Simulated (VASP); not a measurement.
# YN (Fm-3m) in VASP: settings compared, part 2 of 3

VASP 6.6.1.

## 4. Single point, PBEsol

Input file INCAR:

```
SYSTEM = YN
PREC = Accurate
ENCUT = 600
EDIFF = 1E-6
ISMEAR = -1
SIGMA = 0.05
LREAL = .False.
LASPH = .True.
NELM = 120
ALGO = Normal
ISIF = 2
LWAVE = .False.
LCHARG = .False.
GGA = PS
NBANDS = 15
GGA_COMPAT = .False.
```

Input file KPOINTS:

```
Automatic mesh
0
Gamma
  9 9 9
  0 0 0
```

Input file POSCAR:

```
YN
1.0
    0.0000000000      2.4385000000      2.4385000000
    2.4385000000      0.0000000000      2.4385000000
    2.4385000000      2.4385000000      0.0000000000
Y N
1 1
Direct
    0.0000000000      0.0000000000      0.0000000000
    0.5000000000      0.5000000000      0.5000000000
```

Potentials or basis: VASP PAW PBE potentials, release 64 (Y_sv, N).

Command:

```console
$ cat potpaw_PBE.64/Y_sv/POTCAR potpaw_PBE.64/N/POTCAR > POTCAR
$ mpirun -np 1 vasp_std > vasp.out
```

OUTCAR:

```text
SYSTEM = YN
   PREC = Accurate
   ENCUT = 600
   EDIFF = 1E-6
   ISMEAR = -1
   LREAL = .False.
   LASPH = .True.
   NELM = 120
   ISIF = 2
   GGA = PS

 ion  position               nearest neighbor table
   1  0.000  0.000  0.000-   2 2.44   2 2.44   2 2.44   2 2.44   2 2.44   2 2.44
   2  0.500  0.500  0.500-   1 2.44   1 2.44   1 2.44   1 2.44   1 2.44   1 2.44

  LATTYP: Found a face centered cubic cell.
 ALAT       =     4.8770000000

  Lattice vectors:

 A1 = (   0.0000000000,   2.4385000000,   2.4385000000)
 A2 = (   2.4385000000,   0.0000000000,   2.4385000000)
 A3 = (   2.4385000000,   2.4385000000,   0.0000000000)

Analysis of symmetry for initial positions (statically):
=====================================================================
 Subroutine PRICEL returns:
 Original cell was already a primitive cell.

 Routine SETGRP: Setting up the symmetry group for a
 face centered cubic supercell.

 Subroutine GETGRP returns: Found 48 space group operations
 (whereof 48 operations were pure point group operations)
 out of a pool of 48 trial point group operations.

The static configuration has the point symmetry O_h .

Analysis of symmetry for dynamics (positions and initial velocities):
=====================================================================
 Subroutine PRICEL returns:
 Original cell was already a primitive cell.

 Routine SETGRP: Setting up the symmetry group for a
 face centered cubic supercell.

 Subroutine GETGRP returns: Found 48 space group operations
 (whereof 48 operations were pure point group operations)
 out of a pool of 48 trial point group operations.

The dynamic configuration has the point symmetry O_h .

 Subroutine INISYM returns: Found 48 space group operations
 (whereof 48 operations are pure point group operations),
 and found     1 'primitive' translations

----------------------------------------------------------------------------------------

                                     Primitive cell

  volume of cell :      29.0000

  direct lattice vectors                    reciprocal lattice vectors
     0.000000000  2.438500000  2.438500000    -0.205044084  0.205044084  0.205044084
     2.438500000  0.000000000  2.438500000     0.205044084 -0.205044084  0.205044084
     2.438500000  2.438500000  0.000000000     0.205044084  0.205044084 -0.205044084

  length of vectors
     3.448559772  3.448559772  3.448559772     0.355146772  0.355146772  0.355146772

  position of ions in fractional coordinates (direct lattice)
     0.000000000  0.000000000  0.000000000
     0.500000000  0.500000000  0.500000000

  ion indices of the primitive-cell ions
   primitive index   ion index
                 1           1
                 2           2

----------------------------------------------------------------------------------------

 KPOINTS: Automatic mesh

Automatic generation of k-mesh.
 Grid dimensions read from file:
 generate k-points for:    9    9    9

 Generating k-lattice:

  Cartesian coordinates                     Fractional coordinates (reciprocal lattice)
    -0.022782676  0.022782676  0.022782676     0.111111111  0.000000000  0.000000000
     0.022782676 -0.022782676  0.022782676     0.000000000  0.111111111  0.000000000
     0.022782676  0.022782676 -0.022782676     0.000000000  0.000000000  0.111111111

  Length of vectors
     0.039460752  0.039460752  0.039460752

  Shift w.r.t. Gamma in fractional coordinates (k-lattice)
     0.000000000  0.000000000  0.000000000

 Subroutine IBZKPT returns following result:
 ===========================================

 Found     35 irreducible k-points:

 Following reciprocal coordinates:
            Coordinates               Weight
  0.000000  0.000000  0.000000      1.000000
  0.111111  0.000000  0.000000      8.000000
  0.222222  0.000000  0.000000      8.000000
  0.333333  0.000000  0.000000      8.000000
  0.444444  0.000000  0.000000      8.000000
  0.111111  0.111111  0.000000      6.000000
[... 16 lines left out ...]
 -0.333333  0.333333  0.000000     12.000000
  0.444444  0.444444  0.000000      6.000000
 [... further k-points ...]
   k-points           NKPTS =     35   k-points in BZ     NKDIM =     35   number of bands    NBANDS=     15
   number of dos      NEDOS =    301   number of ions     NIONS =      2
   total plane-waves  NPLWV =  21952
   dimension x,y,z NGX =    28 NGY =   28 NGZ =   28
   dimension x,y,z NGXF=    56 NGYF=   56 NGZF=   56
   ions per type =               1   1
   NGX,Y,Z   is equivalent  to a cutoff of  13.50, 13.50, 13.50 a.u.
   NGXF,Y,Z  is equivalent  to a cutoff of  27.00, 27.00, 27.00 a.u.
 SYSTEM =  YN
   PREC   = accura    normal or accurate (medium, high low for compatibility)
   ISTART =      0    job   : 0-new  1-cont  2-samecut
   ICHARG =      2    charge: 1-file 2-atom 10-const
   ISPIN  =      1    spin polarized calculation?
   LNONCOLLINEAR =      F non collinear calculations
   LSORBIT =      F    spin-orbit coupling
   LASPH  =      T    aspherical Exc in radial PAW
   ENCUT  =  600.0 eV  44.10 Ry    6.64 a.u.   6.89  6.89  6.89*2*pi/ulx,y,z
   NELM   =    120;   NELMIN=  2; NELMDL= -5     # of ELM steps
   EDIFF  = 0.1E-05   stopping-criterion for ELM
   LREAL  =      F    real-space projection
   EDIFFG = 0.1E-04   stopping-criterion for IOM
   NSW    =      0    number of steps for IOM
   IBRION =     -1    ionic relax: 0-MD 1-quasi-New 2-CG
   NFREE  =      0    steps in history (QN), initial steepest desc. (CG)
   ISIF   =      2    stress and relaxation
   ISYM   =      2    0-nonsym 1-usesym 2-fastsym
   POTIM  = 0.5000    time-step for ionic-motion
   TEBEG  =    0.0;   TEEND  =   0.0 temperature during run
   PSTRESS=    0.0 pullay stress
   NELECT =      16.0000    total number of electrons
   NUPDOWN=      -1.0000    fix difference up-down
   EMIN   =  10.00;   EMAX   =-10.00  energy-range for DOS
   EFERMI =   0.00;   METHOD = LEGACY
   ISMEAR =    -1;   SIGMA  =   0.05  broadening in eV -4-tet -1-fermi 0-gaus
   EFERMI_NEDOS =   21; number of points for ismear=-14 and -15
   IALGO  =     38    algorithm
   IMIX   =      4    mixing-type and parameters
     AMIX     =   0.40;   BMIX     =  1.00
     AMIX_MAG =   1.60;   BMIX_MAG =  1.00
  volume/ion in A,a.u.               =      14.50        97.85
  Fermi-wavevector in a.u.,A,eV,Ry     =   1.342710  2.537353 24.529520  1.802869
  Thomas-Fermi vector in A             =   2.470842
   LORBIT       =      0    0 simple, 1 ext, 2 COOP (PROOUT), +10 PAW based schemes
   GGA     = PS    functional components
   LHFCALC =     F    Hartree Fock is set to
   AEXX    =    0.0000 exact exchange contribution
   IVDW    =     0    specifies the selected vdW correction
   LEPSILON=     F    determine dielectric tensor
   LRPA    =     F    only Hartree local field effects (RPA)
 non-spin polarized calculation
  energy-cutoff  :      600.00
  volume of cell :       29.00
 maximum number of plane-waves:       981
   NGX = 13   NGY = 13   NGZ = 13

 number of electron      16.0000002 magnetization

 Free energy of the ion-electron system (eV)
  ---------------------------------------------------
  ext. energy  EPLUGINS =         0.00000000
  ---------------------------------------------------
  free energy    TOTEN  =       -19.12940138 eV

  energy without entropy =      -19.12883004  energy(sigma->0) =      -19.12911571

 E-fermi :   4.1087     XC(G=0): -11.4816

 val. band max:        4.0497548286   @ k =   0.0000   0.0000   0.0000
 cond. band min:       4.2064025263   @ k =   0.4444   0.4444   0.0000
 fundamental gap:      0.1566476977
 Fermi energy:         4.1087063943

 k-point     1 :       0.0000    0.0000    0.0000
  band No.  band energies     occupation
      1     -36.6103      2.00000
      2     -16.2720      2.00000
      3     -16.2720      2.00000
      4     -16.2720      2.00000
      5      -8.8357      2.00000
      6       4.0498      1.52955
      7       4.0498      1.52955
      8       4.0498      1.52955
      9       7.1549      0.00000
     10       7.1549      0.00000
     11       7.1549      0.00000
     12       8.1897      0.00000
     13       9.1807      0.00000
     14       9.1807      0.00000
     15      14.7709      0.00000
[... 397 lines left out ...]
 k-point    24 :       0.4444    0.4444    0.0000
  band No.  band energies     occupation
      1     -36.4493      2.00000
      2     -17.1453      2.00000
      3     -16.6030      2.00000
      4     -16.6030      2.00000
      5      -8.3428      2.00000
      6       2.3898      2.00000
      7       3.6467      1.99981
      8       3.6467      1.99981
      9       4.2064      0.24825
     10      10.8895      0.00000
     11      11.2285      0.00000
     12      11.9636      0.00000
     13      11.9636      0.00000
     14      14.2536      0.00000
     15      15.8819      0.00000

 [... further k-points ...]
[... 5 lines left out ...]
  --------------------------------------------------------------------------------------
  -------------------------------------------------------------------------------------
  Total       -0.4203413     -0.4203413     -0.4203413     -0.0000000     -0.0000000      0.0000000
  in kB      -23.2227875    -23.2227875    -23.2227875     -0.0000000     -0.0000000      0.0000000
  external PRESSURE =     -23.2227875 kB  Pullay stress =       0.0000000 kB

 VOLUME and BASIS-vectors are now :
 -----------------------------------------------------------------------------
  energy-cutoff  :      600.00
  volume of cell :       29.00
      direct lattice vectors                 reciprocal lattice vectors
     0.000000000  2.438500000  2.438500000    -0.205044084  0.205044084  0.205044084
     2.438500000  0.000000000  2.438500000     0.205044084 -0.205044084  0.205044084
     2.438500000  2.438500000  0.000000000     0.205044084  0.205044084 -0.205044084

 POSITION                                       TOTAL-FORCE (eV/Angst)
 -----------------------------------------------------------------------------------
      0.00000      0.00000      0.00000         0.000000     -0.000000      0.000000
      2.43850      2.43850      2.43850        -0.000000      0.000000     -0.000000
 -----------------------------------------------------------------------------------
    total drift:                                0.000000      0.000000      0.000000

  FREE ENERGIE OF THE ION-ELECTRON SYSTEM (eV)
  ---------------------------------------------------
  free  energy   TOTEN  =       -19.1294013796 eV

  energy  without entropy=      -19.1288300385  energy(sigma->0) =      -19.12911571
```

stdout:

```text
POSCAR found type information on POSCAR Y N
 POSCAR found :  2 types and       2 ions
 scaLAPACK will be used
 -----------------------------------------------------------------------------
|                                                                             |
|                                                                             |
|     You enforced a specific xc type in the INCAR file but a different       |
|     I HOPE YOU KNOW WHAT YOU ARE DOING!                                     |
|                                                                             |
 -----------------------------------------------------------------------------

 LDA part: xc-table for (Slater+PW92), standard interpolation
 POSCAR, INCAR and KPOINTS ok, starting setup
 FFT: planning ... GRIDC
 FFT: planning ... GRID_SOFT
 FFT: planning ... GRID
 WAVECAR not read
 entering main loop
```

Wall time 26 s (1 thread of Intel Xeon Platinum 8259CL at 2.50GHz (Skylake/Cascade Lake), shared host); peak memory 0.18 GiB.

Results:

- Free energy: -19.1294 eV
- Pressure: -2.3 GPa
- Band gap on the k mesh: 0.16 eV (least direct gap 0.56 eV)

Caveat: the PAW data sets were made with another functional, which shifts forces and pressure a little; an odd mesh through Γ misses points on the zone boundary, where band edges can lie.

## 5. Single point, PBEsol

Input file INCAR:

```
ALGO = Normal
EDIFF = 1E-6
ENCUT = 600
GGA = PS
GGA_COMPAT = F
ISIF = 2
ISMEAR = -1
LASPH = T
LCHARG = T
LELF = T
LREAL = F
LVHAR = T
LWAVE = F
NBANDS = 15
NELM = 120
PREC = Accurate
SIGMA = 0.05
```

Input file KPOINTS:

```
k-points
0
Gamma
  9 9 9
```

POSCAR is that of step 4.

Potentials or basis: VASP PAW PBE potentials, release 64 (Y_sv, N).

Command:

```console
$ cat potpaw_PBE.64/Y_sv/POTCAR potpaw_PBE.64/N/POTCAR > POTCAR
$ mpirun -np 1 vasp_std > vasp.out
```

OUTCAR:

```text
EDIFF = 1E-6
   ENCUT = 600
   GGA = PS
   ISIF = 2
   ISMEAR = -1
   LASPH = T
   LREAL = F
   NELM = 120
   PREC = Accurate

 ion  position               nearest neighbor table
   1  0.000  0.000  0.000-   2 2.44   2 2.44   2 2.44   2 2.44   2 2.44   2 2.44
   2  0.500  0.500  0.500-   1 2.44   1 2.44   1 2.44   1 2.44   1 2.44   1 2.44

  LATTYP: Found a face centered cubic cell.
 ALAT       =     4.8770000000

  Lattice vectors:

 A1 = (   0.0000000000,   2.4385000000,   2.4385000000)
 A2 = (   2.4385000000,   0.0000000000,   2.4385000000)
 A3 = (   2.4385000000,   2.4385000000,   0.0000000000)

Analysis of symmetry for initial positions (statically):
=====================================================================
 Subroutine PRICEL returns:
 Original cell was already a primitive cell.

 Routine SETGRP: Setting up the symmetry group for a
 face centered cubic supercell.

 Subroutine GETGRP returns: Found 48 space group operations
 (whereof 48 operations were pure point group operations)
 out of a pool of 48 trial point group operations.

The static configuration has the point symmetry O_h .

Analysis of symmetry for dynamics (positions and initial velocities):
=====================================================================
 Subroutine PRICEL returns:
 Original cell was already a primitive cell.

 Routine SETGRP: Setting up the symmetry group for a
 face centered cubic supercell.

 Subroutine GETGRP returns: Found 48 space group operations
 (whereof 48 operations were pure point group operations)
 out of a pool of 48 trial point group operations.

The dynamic configuration has the point symmetry O_h .

 Subroutine INISYM returns: Found 48 space group operations
 (whereof 48 operations are pure point group operations),
 and found     1 'primitive' translations

[... 115 lines left out ...]
  volume/ion in A,a.u.               =      14.50        97.85
  Fermi-wavevector in a.u.,A,eV,Ry     =   1.342710  2.537353 24.529520  1.802869
  Thomas-Fermi vector in A             =   2.470842
   LORBIT       =      0    0 simple, 1 ext, 2 COOP (PROOUT), +10 PAW based schemes
   GGA     = PS    functional components
   LHFCALC =     F    Hartree Fock is set to
   AEXX    =    0.0000 exact exchange contribution
   IVDW    =     0    specifies the selected vdW correction
   LEPSILON=     F    determine dielectric tensor
   LRPA    =     F    only Hartree local field effects (RPA)
 non-spin polarized calculation
  energy-cutoff  :      600.00
  volume of cell :       29.00
 maximum number of plane-waves:       981
   NGX = 13   NGY = 13   NGZ = 13

 number of electron      16.0000002 magnetization

 Free energy of the ion-electron system (eV)
  ---------------------------------------------------
  ext. energy  EPLUGINS =         0.00000000
  ---------------------------------------------------
  free energy    TOTEN  =       -19.12940138 eV

  energy without entropy =      -19.12883004  energy(sigma->0) =      -19.12911571

 E-fermi :   4.1087     XC(G=0): -11.4816

 val. band max:        4.0497548286   @ k =   0.0000   0.0000   0.0000
 cond. band min:       4.2064025263   @ k =   0.4444   0.4444   0.0000
 fundamental gap:      0.1566476977
 Fermi energy:         4.1087063943

 k-point     1 :       0.0000    0.0000    0.0000
  band No.  band energies     occupation
      1     -36.6103      2.00000
      2     -16.2720      2.00000
      3     -16.2720      2.00000
      4     -16.2720      2.00000
      5      -8.8357      2.00000
      6       4.0498      1.52955
      7       4.0498      1.52955
      8       4.0498      1.52955
      9       7.1549      0.00000
     10       7.1549      0.00000
     11       7.1549      0.00000
     12       8.1897      0.00000
     13       9.1807      0.00000
     14       9.1807      0.00000
[... 401 lines left out ...]
      2     -17.1453      2.00000
      3     -16.6030      2.00000
      4     -16.6030      2.00000
      5      -8.3428      2.00000
      6       2.3898      2.00000
      7       3.6467      1.99981
      8       3.6467      1.99981
      9       4.2064      0.24825
     10      10.8895      0.00000
     11      11.2285      0.00000
     12      11.9636      0.00000
     13      11.9636      0.00000
     14      14.2536      0.00000
     15      15.8819      0.00000

 [... further k-points ...]
[... 5 lines left out ...]
  --------------------------------------------------------------------------------------
  -------------------------------------------------------------------------------------
  Total       -0.4203413     -0.4203413     -0.4203413     -0.0000000     -0.0000000      0.0000000
  in kB      -23.2227875    -23.2227875    -23.2227875     -0.0000000     -0.0000000      0.0000000
  external PRESSURE =     -23.2227875 kB  Pullay stress =       0.0000000 kB

 VOLUME and BASIS-vectors are now :
 -----------------------------------------------------------------------------
  energy-cutoff  :      600.00
  volume of cell :       29.00
      direct lattice vectors                 reciprocal lattice vectors
     0.000000000  2.438500000  2.438500000    -0.205044084  0.205044084  0.205044084
     2.438500000  0.000000000  2.438500000     0.205044084 -0.205044084  0.205044084
     2.438500000  2.438500000  0.000000000     0.205044084  0.205044084 -0.205044084

 POSITION                                       TOTAL-FORCE (eV/Angst)
 -----------------------------------------------------------------------------------
      0.00000      0.00000      0.00000         0.000000     -0.000000      0.000000
      2.43850      2.43850      2.43850        -0.000000      0.000000     -0.000000
 -----------------------------------------------------------------------------------
    total drift:                                0.000000      0.000000      0.000000

  FREE ENERGIE OF THE ION-ELECTRON SYSTEM (eV)
  ---------------------------------------------------
  free  energy   TOTEN  =       -19.1294013796 eV

  energy  without entropy=      -19.1288300385  energy(sigma->0) =      -19.12911571
```

OSZICAR:

```text
N       E                     dE             d eps       ncg     rms          rms(c)
DAV:   1     0.596501528100E+02    0.59650E+02   -0.92924E+03  1050   0.122E+03
DAV:   2    -0.190227042891E+02   -0.78673E+02   -0.71558E+02  1421   0.253E+02
DAV:   3    -0.224376033039E+02   -0.34149E+01   -0.33901E+01  1331   0.461E+01
DAV:   4    -0.225117202214E+02   -0.74117E-01   -0.74070E-01  1212   0.622E+00
DAV:   5    -0.225129716778E+02   -0.12515E-02   -0.12514E-02  1338   0.704E-01    0.323E+01
DAV:   6    -0.194069200528E+02    0.31061E+01   -0.77605E+00  1197   0.241E+01    0.335E+01
DAV:   7    -0.191715015978E+02    0.23542E+00   -0.55180E-01  1317   0.651E+00    0.240E+01
DAV:   8    -0.191531659771E+02    0.18336E-01   -0.26769E-01  1521   0.451E+00    0.936E+00
DAV:   9    -0.191290822660E+02    0.24084E-01   -0.35626E-02  1379   0.192E+00    0.164E+00
DAV:  10    -0.191294361020E+02   -0.35384E-03   -0.39545E-03  1141   0.569E-01    0.370E-01
DAV:  11    -0.191294105198E+02    0.25582E-04   -0.23530E-04  1339   0.132E-01    0.287E-01
DAV:  12    -0.191294006768E+02    0.98430E-05   -0.16653E-05  1337   0.360E-02    0.871E-02
DAV:  13    -0.191294013796E+02   -0.70278E-06   -0.93935E-07   821   0.104E-02
   1 F= -.19129401E+02 E0= -.19129116E+02  d E =-.571341E-03
```

stdout:

```text
POSCAR found type information on POSCAR Y N
 POSCAR found :  2 types and       2 ions
 scaLAPACK will be used
 -----------------------------------------------------------------------------
|                                                                             |
|                                                                             |
|     You enforced a specific xc type in the INCAR file but a different       |
|     I HOPE YOU KNOW WHAT YOU ARE DOING!                                     |
|                                                                             |
 -----------------------------------------------------------------------------

 LDA part: xc-table for (Slater+PW92), standard interpolation
 POSCAR, INCAR and KPOINTS ok, starting setup
 FFT: planning ... GRIDC
 FFT: planning ... GRID_SOFT
 FFT: planning ... GRID
 WAVECAR not read
 entering main loop
```

It took 26 s on 1 thread of Intel Xeon Platinum 8259CL at 2.50GHz (Skylake/Cascade Lake), shared host; peak memory 0.18 GiB.

What came out:

```yaml
Free_energy: -19.1294 eV
Pressure: -2.3 GPa
Band_gap_on_the_k_mesh: 0.16 eV (least direct gap 0.56 eV)
```

Levels at points of the mesh, in eV from the valence-band top:
```tsv
k point	band 6	band 7	band 8	band 9	band 10	band 11
(0.00, 0.00, 0.00)	0.00	0.00	0.00	3.11	3.11	3.11
```

Caveat: the PAW data sets were made with another functional, which shifts forces and pressure a little; an odd mesh through Γ misses points on the zone boundary, where band edges can lie.

[end of part 2 of 3]
